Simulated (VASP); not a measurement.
# Cr (P6/mmm) in VASP: further runs, part 2 of 2

VASP 6.6.1. The steps go on from the part before.

## Step 3: Single point, revPBE (12.04 Å³/atom)

This run uses another cell than the first one, of 12.04 Å³/atom.

File INCAR:

```
SYSTEM = Cr
ALGO = Normal
EDIFF = 1E-6
ENCUT = 520
GGA = RE
ISIF = 2
ISMEAR = -1
LASPH = .True.
LCHARG = .True.
LELF = .True.
LREAL = .False.
LVHAR = .True.
LWAVE = .False.
NBANDS = 25
NELM = 60
PREC = Accurate
SIGMA = 0.1
```

File KPOINTS:

```
k-points
0
Gamma
  10 10 15
  0 0 0
```

File POSCAR:

```
Cr
1.0
    4.2538943468      0.0000000000      0.0000000000
   -2.1269471734      3.6839805694      0.0000000000
    0.0000000000      0.0000000000      2.3041048015
Cr
3
Direct
    0.0000000000      1.0000000000      0.0000000000
    0.3333333333      0.6666666667      0.5000000000
    0.6666666667      0.3333333333      0.5000000000
```

Potentials or basis: VASP PAW PBE potentials, release 64 (Cr_pv).

Run with:

```
cat potpaw_PBE.64/Cr_pv/POTCAR > POTCAR
mpirun -np 1 vasp_std > vasp.out
```

OUTCAR:

```text
SYSTEM = Cr
   EDIFF = 1E-6
   ENCUT = 520
   GGA = RE
   ISIF = 2
   ISMEAR = -1
   LASPH = .True.
   LREAL = .False.
   NELM = 60
   PREC = Accurate

 ion  position               nearest neighbor table
   1  0.000  0.000  0.000-   2 2.71   3 2.71   2 2.71   3 2.71   3 2.71   3 2.71   2 2.71   2 2.71
                             3 2.71   3 2.71   2 2.71   2 2.71
   2  0.333  0.667  0.500-   3 2.46   3 2.46   3 2.46   1 2.71   1 2.71   1 2.71   1 2.71   1 2.71
                             1 2.71
   3  0.667  0.333  0.500-   2 2.46   2 2.46   2 2.46   1 2.71   1 2.71   1 2.71   1 2.71   1 2.71
                             1 2.71

  LATTYP: Found a hexagonal cell.
 ALAT       =     4.2538943468
 C/A-ratio  =     0.5416459869

  Lattice vectors:

 A1 = (   4.2538943468,   0.0000000000,   0.0000000000)
 A2 = (  -2.1269471734,   3.6839805694,   0.0000000000)
 A3 = (   0.0000000000,   0.0000000000,   2.3041048015)

Analysis of symmetry for initial positions (statically):
=====================================================================
 Subroutine PRICEL returns:
 Original cell was already a primitive cell.

 Routine SETGRP: Setting up the symmetry group for a
 hexagonal supercell.

 Subroutine GETGRP returns: Found 24 space group operations
 (whereof 24 operations were pure point group operations)
 out of a pool of 24 trial point group operations.

The static configuration has the point symmetry D_6h.

Analysis of symmetry for dynamics (positions and initial velocities):
=====================================================================
 Subroutine PRICEL returns:
 Original cell was already a primitive cell.

 Routine SETGRP: Setting up the symmetry group for a
 hexagonal supercell.

 Subroutine GETGRP returns: Found 24 space group operations
 (whereof 24 operations were pure point group operations)
 out of a pool of 24 trial point group operations.

The dynamic configuration has the point symmetry D_6h.

 Subroutine INISYM returns: Found 24 space group operations
 (whereof 24 operations are pure point group operations),
 and found     1 'primitive' translations

----------------------------------------------------------------------------------------

                                     Primitive cell

  volume of cell :      36.1082

  direct lattice vectors                    reciprocal lattice vectors
     4.253894347  0.000000000  0.000000000     0.235078711  0.135722757  0.000000000
    -2.126947173  3.683980569  0.000000000     0.000000000  0.271445514  0.000000000
     0.000000000  0.000000000  2.304104801     0.000000000  0.000000000  0.434008036

  length of vectors
     4.253894347  4.253894347  2.304104801     0.271445514  0.271445514  0.434008036

  position of ions in fractional coordinates (direct lattice)
     0.000000000  0.000000000  0.000000000
     0.333333333  0.666666667  0.500000000
     0.666666667  0.333333333  0.500000000

  ion indices of the primitive-cell ions
   primitive index   ion index
                 1           1
                 2           2
                 3           3

----------------------------------------------------------------------------------------

 KPOINTS: k-points

Automatic generation of k-mesh.
 Grid dimensions read from file:
 generate k-points for:   10   10   15

 Generating k-lattice:

  Cartesian coordinates                     Fractional coordinates (reciprocal lattice)
     0.023507871  0.013572276  0.000000000     0.100000000  0.000000000  0.000000000
     0.000000000  0.027144551  0.000000000     0.000000000  0.100000000  0.000000000
     0.000000000  0.000000000  0.028933869     0.000000000  0.000000000  0.066666667

  Length of vectors
     0.027144551  0.027144551  0.028933869

  Shift w.r.t. Gamma in fractional coordinates (k-lattice)
     0.000000000  0.000000000  0.000000000

 Subroutine IBZKPT returns following result:
 ===========================================

 Found    112 irreducible k-points:

 Following reciprocal coordinates:
            Coordinates               Weight
  0.000000  0.000000  0.000000      1.000000
  0.100000  0.000000  0.000000      6.000000
  0.200000  0.000000  0.000000      6.000000
  0.300000  0.000000  0.000000      6.000000
  0.400000  0.000000  0.000000      6.000000
  0.500000  0.000000  0.000000      3.000000
[... 16 lines left out ...]
  0.300000  0.100000  0.066667     24.000000
  0.400000  0.100000  0.066667     24.000000
 [... further k-points ...]
   k-points           NKPTS =    112   k-points in BZ     NKDIM =    112   number of bands    NBANDS=     25
   number of dos      NEDOS =    301   number of ions     NIONS =      3
   total plane-waves  NPLWV =  18432
   dimension x,y,z NGX =    32 NGY =   32 NGZ =   18
   dimension x,y,z NGXF=    64 NGYF=   64 NGZF=   36
   ions per type =               3
   NGX,Y,Z   is equivalent  to a cutoff of  12.51, 12.51, 12.99 a.u.
   NGXF,Y,Z  is equivalent  to a cutoff of  25.01, 25.01, 25.97 a.u.
 SYSTEM =  Cr
   PREC   = accura    normal or accurate (medium, high low for compatibility)
   ISTART =      0    job   : 0-new  1-cont  2-samecut
   ICHARG =      2    charge: 1-file 2-atom 10-const
   ISPIN  =      1    spin polarized calculation?
   LNONCOLLINEAR =      F non collinear calculations
   LSORBIT =      F    spin-orbit coupling
   LASPH  =      T    aspherical Exc in radial PAW
   ENCUT  =  520.0 eV  38.22 Ry    6.18 a.u.   7.91  7.91  4.28*2*pi/ulx,y,z
   NELM   =     60;   NELMIN=  2; NELMDL= -5     # of ELM steps
   EDIFF  = 0.1E-05   stopping-criterion for ELM
   LREAL  =      F    real-space projection
   EDIFFG = 0.1E-04   stopping-criterion for IOM
   NSW    =      0    number of steps for IOM
   IBRION =     -1    ionic relax: 0-MD 1-quasi-New 2-CG
   NFREE  =      0    steps in history (QN), initial steepest desc. (CG)
   ISIF   =      2    stress and relaxation
   ISYM   =      2    0-nonsym 1-usesym 2-fastsym
   POTIM  = 0.5000    time-step for ionic-motion
   TEBEG  =    0.0;   TEEND  =   0.0 temperature during run
   PSTRESS=    0.0 pullay stress
   NELECT =      36.0000    total number of electrons
   NUPDOWN=      -1.0000    fix difference up-down
   EMIN   =  10.00;   EMAX   =-10.00  energy-range for DOS
   EFERMI =   0.00;   METHOD = LEGACY
   ISMEAR =    -1;   SIGMA  =   0.10  broadening in eV -4-tet -1-fermi 0-gaus
   EFERMI_NEDOS =   21; number of points for ismear=-14 and -15
   IALGO  =     38    algorithm
   IMIX   =      4    mixing-type and parameters
     AMIX     =   0.40;   BMIX     =  1.00
     AMIX_MAG =   1.60;   BMIX_MAG =  1.00
  volume/ion in A,a.u.               =      12.04        81.22
  Fermi-wavevector in a.u.,A,eV,Ry     =   1.635461  3.090574 36.391956  2.674733
  Thomas-Fermi vector in A             =   2.726930
   LORBIT       =      0    0 simple, 1 ext, 2 COOP (PROOUT), +10 PAW based schemes
   GGA     = RE    functional components
   LHFCALC =     F    Hartree Fock is set to
   AEXX    =    0.0000 exact exchange contribution
   IVDW    =     0    specifies the selected vdW correction
   LEPSILON=     F    determine dielectric tensor
   LRPA    =     F    only Hartree local field effects (RPA)
 non-spin polarized calculation
  energy-cutoff  :      520.00
  volume of cell :       36.11
 maximum number of plane-waves:       988
 NGX is ok and might be reduce to    32
   NGX = 15   NGY = 15   NGZ =  9

 number of electron      35.9999987 magnetization

 Free energy of the ion-electron system (eV)
  ---------------------------------------------------
  ext. energy  EPLUGINS =         0.00000000
  ---------------------------------------------------
  free energy    TOTEN  =       -26.36333591 eV

  energy without entropy =      -26.20378582  energy(sigma->0) =      -26.28356086

 E-fermi :  10.4214     XC(G=0): -13.3196

 val. band max:       10.4187841784   @ k =   0.2000   0.1000   0.3333
 cond. band min:      10.4253352168   @ k =   0.2000   0.0000   0.0000
 fundamental gap:      0.0065510384
 Fermi energy:        10.4213995453

 k-point     1 :       0.0000    0.0000    0.0000
  band No.  band energies     occupation
      1     -32.7660      2.00000
      2     -32.7660      2.00000
      3     -32.7381      2.00000
      4     -32.7381      2.00000
      5     -32.2388      2.00000
      6     -32.2388      2.00000
[... 661 lines left out ...]
     24      12.5966      0.00000
     25      12.6905      0.00000

 [... further k-points ...]

------------------------ aborting loop because EDIFF is reached ----------------------------------------

  FORCE on cell =-STRESS in cart. coord.  units (eV):
  Direction    XX          YY          ZZ          XY          YZ          ZX
  --------------------------------------------------------------------------------------
  -------------------------------------------------------------------------------------
  Total       -0.1031251     -0.1031251      0.0285947      0.0000000      0.0000000      0.0000000
  in kB       -4.5758193     -4.5758193      1.2687893      0.0000000      0.0000000      0.0000000
  external PRESSURE =      -2.6276165 kB  Pullay stress =       0.0000000 kB

 VOLUME and BASIS-vectors are now :
 -----------------------------------------------------------------------------
  energy-cutoff  :      520.00
  volume of cell :       36.11
      direct lattice vectors                 reciprocal lattice vectors
     4.253894347  0.000000000  0.000000000     0.235078711  0.135722757  0.000000000
    -2.126947173  3.683980569  0.000000000     0.000000000  0.271445514  0.000000000
     0.000000000  0.000000000  2.304104801     0.000000000  0.000000000  0.434008036

 POSITION                                       TOTAL-FORCE (eV/Angst)
 -----------------------------------------------------------------------------------
      0.00000      0.00000      0.00000        -0.000000      0.000000      0.000000
     -0.00000      2.45599      1.15205        -0.000000      0.000000      0.000000
      2.12695      1.22799      1.15205         0.000000     -0.000000     -0.000000
 -----------------------------------------------------------------------------------
    total drift:                               -0.000000      0.000000      0.000000

  FREE ENERGIE OF THE ION-ELECTRON SYSTEM (eV)
  ---------------------------------------------------
  free  energy   TOTEN  =       -26.3633359089 eV

  energy  without entropy=      -26.2037858150  energy(sigma->0) =      -26.28356086
```

OSZICAR:

```text
N       E                     dE             d eps       ncg     rms          rms(c)
DAV:   1     0.415360108835E+03    0.41536E+03   -0.20597E+04  5600   0.178E+03
DAV:   2    -0.119375880068E+02   -0.42730E+03   -0.41740E+03  5693   0.524E+02
DAV:   3    -0.302576874771E+02   -0.18320E+02   -0.17759E+02  6575   0.124E+02
DAV:   4    -0.306788355318E+02   -0.42115E+00   -0.41764E+00  6417   0.181E+01
DAV:   5    -0.306908048593E+02   -0.11969E-01   -0.11965E-01  6950   0.299E+00    0.203E+01
DAV:   6    -0.264275989949E+02    0.42632E+01   -0.25929E+01  5966   0.481E+01    0.302E+00
DAV:   7    -0.268060879672E+02   -0.37849E+00   -0.23238E+00  7270   0.177E+01    0.758E+00
DAV:   8    -0.263818076393E+02    0.42428E+00   -0.16484E+00  7158   0.104E+01    0.153E+00
DAV:   9    -0.263644476871E+02    0.17360E-01   -0.46506E-02  6048   0.222E+00    0.353E-01
DAV:  10    -0.263633637033E+02    0.10840E-02   -0.80329E-03  7107   0.900E-01    0.133E-01
DAV:  11    -0.263633526421E+02    0.11061E-04   -0.37645E-04  7187   0.226E-01    0.763E-02
DAV:  12    -0.263633432994E+02    0.93427E-05   -0.94198E-05  6585   0.999E-02    0.284E-02
DAV:  13    -0.263633374440E+02    0.58554E-05   -0.24527E-05  6777   0.595E-02    0.511E-03
DAV:  14    -0.263633357879E+02    0.16561E-05   -0.78070E-07  3040   0.931E-03    0.113E-03
DAV:  15    -0.263633359089E+02   -0.12099E-06   -0.25995E-07  2878   0.433E-03
   1 F= -.26363336E+02 E0= -.26283561E+02  d E =-.159550E+00
```

Run time: 30 s. Hardware: 1 thread of Intel Xeon 6975P-C (Granite Rapids), shared host; peak memory 0.19 GiB.

What came out:

```yaml
Free_energy: -26.3633 eV
Pressure: -0.3 GPa
Band_gap_on_the_k_mesh: zero (bands 18 and 19 overlap by 0.69 eV)
```

Levels at points of the mesh, in eV from the Fermi level:
```
           k point  band 14  band 15  band 16  band 17  band 18  band 19  band 20  band 21  band 22  band 23
(0.00, 0.00, 0.00)    -2.10    -2.03    -2.03    -1.77    -0.31    -0.31     1.29     1.29     1.33     1.33
(0.50, 0.00, 0.00)    -2.36    -1.92    -1.74    -1.57     0.38     0.73     1.32     1.42     1.47     1.72
```

Caveat: the PAW data sets were made with another functional, which shifts forces and pressure a little; the run has no spin polarisation. Spin polarisation is off, so any magnetic state and its effect on volume and gap are missing.

## Step 4: Single point, revPBE (12.52 Å³/atom)

This run uses another cell than the first one, of 12.52 Å³/atom.

File INCAR:

```
ALGO = Normal
EDIFF = 1E-6
ENCUT = 520
GGA = RE
ISIF = 2
ISMEAR = -1
LASPH = T
LCHARG = F
LREAL = F
LWAVE = F
NBANDS = 25
NELM = 100
PREC = Accurate
SIGMA = 0.1
```

File KPOINTS:

```
k-points
0
Gamma
  10 10 15
```

File POSCAR:

```
Cr
1.0
    4.3098730604      0.0000000000      0.0000000000
   -2.1549365302      3.7324595574      0.0000000000
    0.0000000000      0.0000000000      2.3344254470
Cr
3
Direct
    0.0000000000      1.0000000000      0.0000000000
    0.3333333333      0.6666666667      0.5000000000
    0.6666666667      0.3333333333      0.5000000000
```

Run with:

```
cat potpaw_PBE.64/Cr_pv/POTCAR > POTCAR
mpirun -np 1 vasp_std > vasp.out
```

It took 31 s on 1 thread of Intel Xeon 6975P-C (Granite Rapids), shared host; peak memory 0.2 GiB.

It converged, with:

| Quantity | Value |
| --- | --- |
| Free energy | -26.3241 eV |
| Pressure | -8.4 GPa |
| Band gap on the k mesh | zero (bands 18 and 19 overlap by 0.61 eV) |

Stress tensor (GPa, compression positive):
```
-8.35  0.00  0.00
 0.00 -8.35  0.00
 0.00  0.00 -8.43
```

Levels at points of the mesh, in eV from the Fermi level:
| k point | band 15 | band 16 | band 17 | band 18 | band 19 | band 20 | band 21 | band 22 |
| --- | --- | --- | --- | --- | --- | --- | --- | --- |
| (0.00, 0.00, 0.00) | -1.95 | -1.95 | -1.68 | -0.28 | -0.28 | 1.23 | 1.23 | 1.27 |
| (0.50, 0.00, 0.00) | -1.81 | -1.66 | -1.47 | 0.32 | 0.71 | 1.24 | 1.35 | 1.40 |

Caveat: the cell stands under tension; the PAW data sets were made with another functional, which shifts forces and pressure a little; the run has no spin polarisation. Spin polarisation is off, so any magnetic state and its effect on volume and gap are missing.

## Step 5: The runs side by side

```csv
cell,gap on the mesh (eV),pressure (GPa)
"a = 4.196, b = 4.196, c = 2.273 Å, angles 90.0, 90.0, 120.0°, 3 atoms",none,9.8
"a = 4.254, b = 4.254, c = 2.304 Å, angles 90.0, 90.0, 120.0°, 3 atoms",none,-0.3
"a = 4.310, b = 4.310, c = 2.334 Å, angles 90.0, 90.0, 120.0°, 3 atoms",none,-8.4
```

Alike in all rows: task single point; level revPBE; potentials or basis VASP PAW PBE potentials, release 64 (Cr_pv); no spin polarisation; k mesh 10 × 10 × 15; cutoff (eV) 520; smearing fermi-dirac 0.1 eV.

Caveats: the PAW data sets were made with another functional, which shifts forces and pressure a little; the run has no spin polarisation; the cell stands under pressure (at least some runs); the cell stands under tension (at least some runs).

Absolute energies hang on the potentials; compare differences alone.
